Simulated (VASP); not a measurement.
A run of VASP 6.6.1:

File INCAR:

```
SYSTEM = Ru
  ALGO = Normal
  EDIFF = 1E-6
  ENCUT = 500
  GGA = PS
  GGA_COMPAT = .FALSE.
  ISIF = 2
  ISMEAR = -1
  LASPH = .TRUE.
  LCHARG = .FALSE.
  LREAL = .FALSE.
  LWAVE = .FALSE.
  NBANDS = 21
  NELM = 120
  PREC = Accurate
  SIGMA = 0.05
```

KPOINTS

```
k-points
0
G
  14 14 8
  0 0 0
```

Contents of POSCAR:

```
Ru
1.0
    2.7434597236      0.0000000000      0.0000000000
   -1.3717298618      2.3759058149      0.0000000000
    0.0000000000      0.0000000000      4.3242674549
Ru
2
Direct
    0.3333333333      0.6666666667      0.2500000000
    0.6666666667      0.3333333333      0.7500000000
```

Potentials or basis: VASP PAW PBE potentials, release 64 (Ru_pv).

Command:

```sh
$ cat potpaw_PBE.64/Ru_pv/POTCAR > POTCAR
$ mpirun -np 1 vasp_std > vasp.out
```

Hardware: 1 thread of Intel Xeon 8481C, on a shared host.

How long does it take, and how much memory?

Run time: 48 s on 1 thread of Intel Xeon 8481C, on a shared host, peak memory 0.17 GiB. Counts: scf iterations 11, k points 120.
